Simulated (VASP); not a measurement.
A run of VASP 6.6.1 is set up as follows.

Contents of INCAR:

```
PREC = Accurate
ENCUT = 500
EDIFF = 1E-7
ISMEAR = -1
SIGMA = 0.05
LREAL = F
LASPH = T
NELM = 120
ALGO = Normal
ISIF = 3
LWAVE = F
LCHARG = F
GGA = CA
IBRION = 2
NSW = 32
EDIFFG = -0.005
PSTRESS = 54.0
GGA_COMPAT = F
NELMIN = 4
```

The input KPOINTS:

```
Automatic mesh
0
Gamma
  13 13 13
```

File POSCAR:

```
I
1.0
    0.0000000000      2.4040914863      2.4040914863
    2.4040914863      0.0000000000      2.4040914863
    2.4040914863      2.4040914863      0.0000000000
I
1
Direct
    0.0000000000      0.0000000000      0.0000000000
```

Potentials or basis: VASP PAW LDA potentials, release 64 (I).

Run with:

```bash
$ cat potpaw_LDA.64/I/POTCAR > POTCAR
$ mpirun -np 1 vasp_std > vasp.out
```

Question: Estimate the band gap on the k mesh.

Answer: Zero (an odd number of electrons rules out a gap without spin polarisation).

Final structure:
```
I
1.0
     0.00000    2.40409    2.40409
     2.40409    0.00000    2.40409
     2.40409    2.40409    0.00000
I
1
Cartesian
  0.0000 0.0000 0.0000
```

Caveat: spin-orbit coupling is left out, which moves the levels of the heavy elements; an odd number of electrons without spin polarisation forces a metal; a magnetic or distorted state may lie lower.

Run time: the LDA cell relaxation behind this took 12 s of wall time on one MPI rank of Intel Xeon 8481C. The host was shared, so the time is rough.
